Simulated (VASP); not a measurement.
AgI: band structure with RPBE

AgI:

```
I Ag
1.0
     0.00000    3.23650    3.23650
     3.23650    0.00000    3.23650
     3.23650    3.23650    0.00000
I Ag
1 1
Direct
  0.75000 0.75000 0.75000
  0.00000 0.00000 0.00000
```

```yaml
Program: VASP 6.6.1
Task: band structure
Functional: RPBE
Potentials_or_basis: VASP PAW PBE potentials, release 64 (I, Ag)
Cutoff: 500 eV
k_mesh: 8 × 8 × 8
Occupations: gaussian, width 0.03 eV
Spin: no spin polarisation
Tolerance_level: standard
Purpose: bands
Route: fixed density (ICHARG 11)
Further_INCAR_settings: ALGO = Normal; EDIFF = 1e-07; NBANDS = 31
```

```yaml
Band_gap_on_the_k_mesh: 1.53 eV
Band_gap_along_the_path: 1.53 eV
```

Levels at the corners of the path, in eV from the valence-band top:
```
point  band 6  band 7  band 8  band 9  band 10  band 11  band 12  band 13
    Γ   -3.10    0.00    0.00    0.00     1.53     5.81     5.81     5.81
    X   -2.96   -2.61   -1.80   -1.80     3.79     3.94     8.76     9.79
    X   -2.96   -2.61   -1.80   -1.80     3.79     3.94     8.76     9.79
    W   -2.87   -2.77   -2.14   -1.64     4.84     5.39     6.53     7.25
    W   -2.87   -2.77   -2.14   -1.64     4.84     5.39     6.53     7.25
    K   -3.06   -2.81   -2.00   -1.43     4.06     5.14     7.89     8.12
    K   -3.06   -2.81   -2.00   -1.43     4.06     5.14     7.89     8.12
    Γ   -3.10    0.00    0.00    0.00     1.53     5.81     5.81     5.81
    Γ   -3.10    0.00    0.00    0.00     1.53     5.81     5.81     5.81
    L   -3.07   -2.94   -0.73   -0.73     2.89     6.31     6.31     7.49
    L   -3.07   -2.94   -0.73   -0.73     2.89     6.31     6.31     7.49
    U   -3.06   -2.81   -2.00   -1.43     4.06     5.14     7.89     8.12
    U   -3.06   -2.81   -2.00   -1.43     4.06     5.14     7.89     8.12
    W   -2.87   -2.77   -2.14   -1.64     4.84     5.39     6.53     7.25
    W   -2.87   -2.77   -2.14   -1.64     4.84     5.39     6.53     7.25
    L   -3.07   -2.94   -0.73   -0.73     2.89     6.31     6.31     7.49
    L   -3.07   -2.94   -0.73   -0.73     2.89     6.31     6.31     7.49
    K   -3.06   -2.81   -2.00   -1.43     4.06     5.14     7.89     8.12
    U   -3.06   -2.81   -2.00   -1.43     4.06     5.14     7.89     8.12
    X   -2.96   -2.61   -1.80   -1.80     3.79     3.94     8.76     9.79
```

Run time: 8.6 min on 1 thread of Intel(R) Xeon(R) Platinum 8488C (Sapphire Rapids) (shared host), peak memory 0.59 GiB.

Caveat: the log is that of the step along the path at fixed density, whose energy, stress, charges and moments have no meaning; spin-orbit coupling is left out, which moves the levels of the heavy elements. Expect the measured gap to be larger: semilocal functionals such as RPBE lack the derivative discontinuity.
